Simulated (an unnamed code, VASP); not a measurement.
# One calculation of ZnO, two programs

```
CELL_PARAMETERS angstrom
0.09912 2.15117 2.15117
2.15117 0.09912 2.15117
2.15117 2.15117 0.09912
ATOMIC_POSITIONS crystal
Zn 0.00000 0.00000 0.00000
O 0.50000 0.50000 0.50000
```

Change from the starting cell: epitaxial_111 strain -3.8%.

Alike in both runs: task single point; functional r2SCAN; k mesh 10 × 10 × 10; no spin polarisation.

|  | VASP | unnamed code |
| --- | --- | --- |
| version | VASP 6.6.1 | unnamed code |
| potentials or method | VASP PAW PBE potentials, release 64 (Zn, O_h) | plane waves, PAW |
| plane-wave cutoff (eV) | 1480 | 500 |
| occupations | gaussian, width 0.01 eV | fixed |
| valence electrons in the cell | 18 | 18 |

|  | VASP | unnamed code | unnamed code less VASP |
| --- | --- | --- | --- |
| gap on the k mesh at the Fermi level (eV) | 1.68 | 1.69 | +0.016 |
| pressure (GPa) | 11.3 | 9.8 | -1.52 |
| traceless stress, the component that is largest in VASP (GPa) | -4.84 | -4.91 | -0.071 |

VASP's potentials were made for PBE, not for r2SCAN.
